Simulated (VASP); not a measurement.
# Ni (Im-3m) in VASP: notebook, part 2 of 2

VASP 6.6.1. The steps go on from the part before.

**3. Electric field gradients, PBE, collinear spin, ferromagnetic start (volume scaled by 1.04)**

INCAR reads:

```
ALGO = Normal
EDIFF = 1E-8
ENCUT = 520
GGA = PE
ISIF = 2
ISMEAR = -1
ISPIN = 2
LASPH = T
LCHARG = F
LEFG = T
LMAXMIX = 4
LORBIT = 11
LREAL = F
LWAVE = F
MAGMOM = 1.5
NBANDS = 15
NELM = 150
PREC = Accurate
SIGMA = 0.08
```

KPOINTS reads:

```
k-points
0
Gamma
  18 18 18
```

POSCAR reads:

```
Ni
1.0
   -1.4193551125      1.4193551125      1.4193551125
    1.4193551125     -1.4193551125      1.4193551125
    1.4193551125      1.4193551125     -1.4193551125
Ni
1
Direct
    0.0000000000      0.0000000000      0.0000000000
```

Potentials or basis: VASP PAW PBE potentials, release 64 (Ni).

On the command line:

```
$ cat potpaw_PBE.64/Ni/POTCAR > POTCAR
$ mpirun -np 1 vasp_std > vasp.out
```

OUTCAR:

```text
EDIFF = 1E-8
   ENCUT = 520
   GGA = PE
   ISIF = 2
   ISMEAR = -1
   ISPIN = 2
   LASPH = T
   LORBIT = 11
   LREAL = F
   NELM = 150
   PREC = Accurate

 ion  position               nearest neighbor table
   1  0.000  0.000  0.000-

  LATTYP: Found a body centered cubic cell.
 ALAT       =     2.8387102250

  Lattice vectors:

 A1 = (  -1.4193551125,   1.4193551125,   1.4193551125)
 A2 = (   1.4193551125,  -1.4193551125,   1.4193551125)
 A3 = (   1.4193551125,   1.4193551125,  -1.4193551125)

Analysis of symmetry for initial positions (statically):
=====================================================================
 Subroutine PRICEL returns:
 Original cell was already a primitive cell.

 Routine SETGRP: Setting up the symmetry group for a
 body centered cubic supercell.

 Subroutine GETGRP returns: Found 48 space group operations
 (whereof 48 operations were pure point group operations)
 out of a pool of 48 trial point group operations.

The static configuration has the point symmetry O_h .

Analysis of symmetry for dynamics (positions and initial velocities):
=====================================================================
 Subroutine PRICEL returns:
 Original cell was already a primitive cell.

 Routine SETGRP: Setting up the symmetry group for a
 body centered cubic supercell.

 Subroutine GETGRP returns: Found 48 space group operations
 (whereof 48 operations were pure point group operations)
 out of a pool of 48 trial point group operations.

The dynamic configuration has the point symmetry O_h .

Analysis of structural, dynamic, and magnetic symmetry:
=====================================================================
 Subroutine PRICEL returns:
 Original cell was already a primitive cell.

 Routine SETGRP: Setting up the symmetry group for a
 body centered cubic supercell.

 Subroutine GETGRP returns: Found 48 space group operations
 (whereof 48 operations were pure point group operations)
 out of a pool of 48 trial point group operations.

The overall configuration has the point symmetry O_h .

 Subroutine INISYM returns: Found 48 space group operations
 (whereof 48 operations are pure point group operations),
 and found     1 'primitive' translations

----------------------------------------------------------------------------------------

                                     Primitive cell

  volume of cell :      11.4376

  direct lattice vectors                    reciprocal lattice vectors
    -1.419355112  1.419355112  1.419355112     0.000000000  0.352272659  0.352272659
     1.419355112 -1.419355112  1.419355112     0.352272659  0.000000000  0.352272659
     1.419355112  1.419355112 -1.419355112     0.352272659  0.352272659  0.000000000

  length of vectors
     2.458395169  2.458395169  2.458395169     0.498188772  0.498188772  0.498188772

  position of ions in fractional coordinates (direct lattice)
     0.000000000  0.000000000  0.000000000

  ion indices of the primitive-cell ions
   primitive index   ion index
                 1           1

----------------------------------------------------------------------------------------

 KPOINTS: k-points

Automatic generation of k-mesh.
[... 115 lines left out ...]
 E-fermi :   8.5843     XC(G=0): -12.9586

 val. band max:        8.5823150550   @ k =  -0.3333  -0.4444   0.0556
 cond. band min:       8.5846611073   @ k =   0.3889   0.1111   0.0000
 fundamental gap:      0.0023460523
 Fermi energy:         8.5842853898

 spin component 1

 k-point     1 :       0.0000    0.0000    0.0000
  band No.  band energies     occupation
      1       0.0176      1.00000
      2       6.3914      1.00000
      3       6.3914      1.00000
      4       6.3914      1.00000
      5       7.6967      0.99998
      6       7.6967      0.99998
      7      34.5056      0.00000
      8      34.5056      0.00000
      9      34.5056      0.00000
     10      39.0686      0.00000
     11      39.0686      0.00000
     12      39.5783      0.00000
     13      39.5783      0.00000
     14      39.5783      0.00000
[... 403 lines left out ...]
      4       7.5941      1.00000
      5       7.9985      0.99934
      6       9.7927      0.00000
      7      15.6385      0.00000
      8      24.3274      0.00000
      9      27.5892      0.00000
     10      33.3496      0.00000
     11      37.7860      0.00000
     12      41.5152      0.00000
     13      46.6548      0.00000
     14      50.3478      0.00000
     15      54.3203      0.00000

 [... further k-points ...]

 spin component 2

 k-point     1 :       0.0000    0.0000    0.0000
  band No.  band energies     occupation
      1      -0.0006      1.00000
      2       7.0702      1.00000
      3       7.0702      1.00000
      4       7.0702      1.00000
      5       8.2197      0.98962
      6       8.2197      0.98962
      7      34.3925      0.00000
      8      34.3925      0.00000
      9      34.3925      0.00000
     10      38.9927      0.00000
     11      38.9927      0.00000
     12      39.7667      0.00000
     13      39.7667      0.00000
     14      39.7667      0.00000
[... 403 lines left out ...]
      4       8.1802      0.99364
      5       8.5847      0.49883
      6      10.1895      0.00000
      7      15.9156      0.00000
      8      24.3966      0.00000
      9      27.6345      0.00000
     10      33.4009      0.00000
     11      37.8571      0.00000
     12      41.4929      0.00000
     13      46.7558      0.00000
     14      50.3676      0.00000
     15      54.9144      0.00000

 [... further k-points ...]

------------------------ aborting loop because EDIFF is reached ----------------------------------------

  FORCE on cell =-STRESS in cart. coord.  units (eV):
  Direction    XX          YY          ZZ          XY          YZ          ZX
  --------------------------------------------------------------------------------------
  -------------------------------------------------------------------------------------
  Total       -0.4810103     -0.4810103     -0.4810103     -0.0000000      0.0000000      0.0000000
  in kB      -67.3801201    -67.3801201    -67.3801201     -0.0000000      0.0000000      0.0000000
  external PRESSURE =     -67.3801201 kB  Pullay stress =       0.0000000 kB

 VOLUME and BASIS-vectors are now :
 -----------------------------------------------------------------------------
  energy-cutoff  :      520.00
  volume of cell :       11.44
      direct lattice vectors                 reciprocal lattice vectors
    -1.419355112  1.419355112  1.419355112     0.000000000  0.352272659  0.352272659
     1.419355112 -1.419355112  1.419355112     0.352272659  0.000000000  0.352272659
     1.419355112  1.419355112 -1.419355112     0.352272659  0.352272659  0.000000000

 POSITION                                       TOTAL-FORCE (eV/Angst)
 -----------------------------------------------------------------------------------
      0.00000      0.00000      0.00000         0.000000      0.000000      0.000000
 -----------------------------------------------------------------------------------
    total drift:                               -0.000000      0.000000      0.000000

  FREE ENERGIE OF THE ION-ELECTRON SYSTEM (eV)
  ---------------------------------------------------
  free  energy   TOTEN  =        -5.3837322179 eV

  energy  without entropy=       -5.3453098821  energy(sigma->0) =       -5.36452105

 Electric field gradients (V/A^2)
---------------------------------------------------------------------
 ion       V_xx      V_yy      V_zz      V_xy      V_xz      V_yz
---------------------------------------------------------------------
   1      -0.000    -0.000     0.000    -0.004    -0.004    -0.004
---------------------------------------------------------------------

 Electric field gradients after diagonalization (V/A^2)
 (convention: |V_zz| > |V_xx| > |V_yy|)
----------------------------------------------------------------------
 ion       V_xx      V_yy      V_zz     asymmetry (V_yy - V_xx)/ V_zz
----------------------------------------------------------------------
   1       0.004     0.004    -0.009       0.000
----------------------------------------------------------------------

           NMR quadrupolar parameters

 Cq : quadrupolar parameter    Cq=e*Q*V_zz/h
 eta: asymmetry parameters     (V_yy - V_xx)/ V_zz
 Q  : nuclear electric quadrupole moment in mb (millibarn)
----------------------------------------------------------------------
 ion       Cq(MHz)       eta       Q (mb)
----------------------------------------------------------------------
   1      -0.000       0.000       1.000
----------------------------------------------------------------------

 total charge

# of ion       s       p       d       tot
------------------------------------------
    1        0.472   0.447   8.311   9.230

 magnetization (x)

# of ion       s       p       d       tot
------------------------------------------
    1       -0.004  -0.017   0.605   0.584
```

stdout:

```text
POSCAR found type information on POSCAR Ni
 POSCAR found :  1 types and       1 ions
 scaLAPACK will be used
 LDA part: xc-table for (Slater+PW92), standard interpolation
 POSCAR, INCAR and KPOINTS ok, starting setup
 FFT: planning ... GRIDC
 FFT: planning ... GRID_SOFT
 FFT: planning ... GRID
 WAVECAR not read
 entering main loop
ion   1
```

It took 70 s on 1 thread of Intel Xeon 6975P-C, shared host; peak memory 0.17 GiB.

Results:

```
Free energy                                           : -5.3837 eV
Pressure                                              : -6.7 GPa
Net moment                                            : 0.57 μB per cell
Site moments                                          : Ni +0.58 μB
Valence electrons inside the program's atomic spheres : Ni 9.23
```

Levels at points of the mesh, in eV from the Fermi level:
Spin up:
```csv
k point,band 2,band 3,band 4,band 5,band 6,band 7,band 8,band 9
"(0.00, 0.00, 0.00)",-2.19,-2.19,-2.19,-0.89,-0.89,25.92,25.92,25.92
"(0.50, 0.00, 0.00)",-3.04,-0.96,-0.75,-0.12,0.33,6.09,18.64,19.30
"(0.50, 0.50, 0.50)",-3.93,-0.32,-0.32,-0.32,9.47,9.47,9.47,15.17
```
Spin down:
```tsv
k point	band 2	band 3	band 4	band 5	band 6	band 7	band 8	band 9
(0.00, 0.00, 0.00)	-1.51	-1.51	-1.51	-0.36	-0.36	25.81	25.81	25.81
(0.50, 0.00, 0.00)	-2.42	-0.38	-0.21	0.29	0.65	6.44	18.57	19.39
(0.50, 0.50, 0.50)	-3.57	0.44	0.44	0.44	9.49	9.49	9.49	15.27
```

Caveat: without QUAD_EFG the Cq values of the log hold for a quadrupole moment of 1 mb, not for the nuclei.

**4. Electric field gradients, PBE, collinear spin, ferromagnetic start (volume scaled by 1.04)**

INCAR reads:

```
SYSTEM = Ni
ALGO     = Normal         ! electronic algorithm
EDIFF    = 1E-8           ! SCF threshold, eV
ENCUT    = 520            ! plane-wave cutoff, eV
GGA      = PE             ! functional
ISIF     = 2              ! what is computed and relaxed
ISMEAR   = -1             ! smearing method
ISPIN    = 2              ! spin polarisation
LASPH    = .True.         ! aspherical terms in the spheres
LCHARG   = .False.        ! write CHGCAR
LEFG     = .True.       
LMAXMIX  = 4              ! l up to which the mixer works
LORBIT   = 11             ! projections on sites
LREAL    = .False.        ! projectors in reciprocal space
LWAVE    = .False.        ! write WAVECAR
MAGMOM   = 1.5            ! initial moments
NBANDS   = 15             ! bands
NELM     = 150            ! most SCF steps
PREC     = Accurate       ! precision mode
SIGMA    = 0.08           ! smearing width, eV
```

KPOINTS reads:

```
k-points
0
Gamma
  18 18 18
  0 0 0
```

POSCAR is that of step 3.

Potentials or basis: VASP PAW PBE potentials, release 64 (Ni).

On the command line:

```
$ cat potpaw_PBE.64/Ni/POTCAR > POTCAR
$ mpirun -np 1 vasp_std > vasp.out
```

OUTCAR:

```text
SYSTEM = Ni
   EDIFF = 1E-8
   ENCUT = 520
   GGA = PE
   ISIF = 2
   ISMEAR = -1
   ISPIN = 2
   LASPH = .True.
   LORBIT = 11
   LREAL = .False.
   NELM = 150
   PREC = Accurate

 ion  position               nearest neighbor table
   1  0.000  0.000  0.000-

  LATTYP: Found a body centered cubic cell.
 ALAT       =     2.8387102250

  Lattice vectors:

 A1 = (  -1.4193551125,   1.4193551125,   1.4193551125)
 A2 = (   1.4193551125,  -1.4193551125,   1.4193551125)
 A3 = (   1.4193551125,   1.4193551125,  -1.4193551125)

Analysis of symmetry for initial positions (statically):
=====================================================================
 Subroutine PRICEL returns:
 Original cell was already a primitive cell.

 Routine SETGRP: Setting up the symmetry group for a
 body centered cubic supercell.

[... 1073 lines left out ...]
    -1.419355112  1.419355112  1.419355112     0.000000000  0.352272659  0.352272659
     1.419355112 -1.419355112  1.419355112     0.352272659  0.000000000  0.352272659
     1.419355112  1.419355112 -1.419355112     0.352272659  0.352272659  0.000000000

 POSITION                                       TOTAL-FORCE (eV/Angst)
 -----------------------------------------------------------------------------------
      0.00000      0.00000      0.00000         0.000000      0.000000      0.000000
 -----------------------------------------------------------------------------------
    total drift:                               -0.000000      0.000000      0.000000

  FREE ENERGIE OF THE ION-ELECTRON SYSTEM (eV)
  ---------------------------------------------------
  free  energy   TOTEN  =        -5.3837322179 eV

  energy  without entropy=       -5.3453098821  energy(sigma->0) =       -5.36452105

 Electric field gradients (V/A^2)
---------------------------------------------------------------------
 ion       V_xx      V_yy      V_zz      V_xy      V_xz      V_yz
---------------------------------------------------------------------
   1      -0.000    -0.000     0.000    -0.004    -0.004    -0.004
---------------------------------------------------------------------

 Electric field gradients after diagonalization (V/A^2)
 (convention: |V_zz| > |V_xx| > |V_yy|)
----------------------------------------------------------------------
 ion       V_xx      V_yy      V_zz     asymmetry (V_yy - V_xx)/ V_zz
----------------------------------------------------------------------
   1       0.004     0.004    -0.009       0.000
----------------------------------------------------------------------

           NMR quadrupolar parameters

 Cq : quadrupolar parameter    Cq=e*Q*V_zz/h
 eta: asymmetry parameters     (V_yy - V_xx)/ V_zz
 Q  : nuclear electric quadrupole moment in mb (millibarn)
----------------------------------------------------------------------
 ion       Cq(MHz)       eta       Q (mb)
----------------------------------------------------------------------
   1      -0.000       0.000       1.000
----------------------------------------------------------------------

 total charge

# of ion       s       p       d       tot
------------------------------------------
    1        0.472   0.447   8.311   9.230

 magnetization (x)

# of ion       s       p       d       tot
------------------------------------------
    1       -0.004  -0.017   0.605   0.584
```

stdout:

```text
POSCAR found type information on POSCAR Ni
 POSCAR found :  1 types and       1 ions
 scaLAPACK will be used
 LDA part: xc-table for (Slater+PW92), standard interpolation
 POSCAR, INCAR and KPOINTS ok, starting setup
 FFT: planning ... GRIDC
 FFT: planning ... GRID_SOFT
 FFT: planning ... GRID
 WAVECAR not read
 entering main loop
ion   1
```

Run time: 67 s. Hardware: 1 thread of Intel Xeon 6975P-C, shared host; peak memory 0.16 GiB.

What came out:

| Property | Result |
| --- | --- |
| Free energy | -5.3837 eV |
| Pressure | -6.7 GPa |
| Net moment | 0.57 μB per cell |
| Site moments | Ni +0.58 μB |
| Valence electrons inside the program's atomic spheres | Ni 9.23 |

Caveat: without QUAD_EFG the Cq values of the log hold for a quadrupole moment of 1 mb, not for the nuclei.
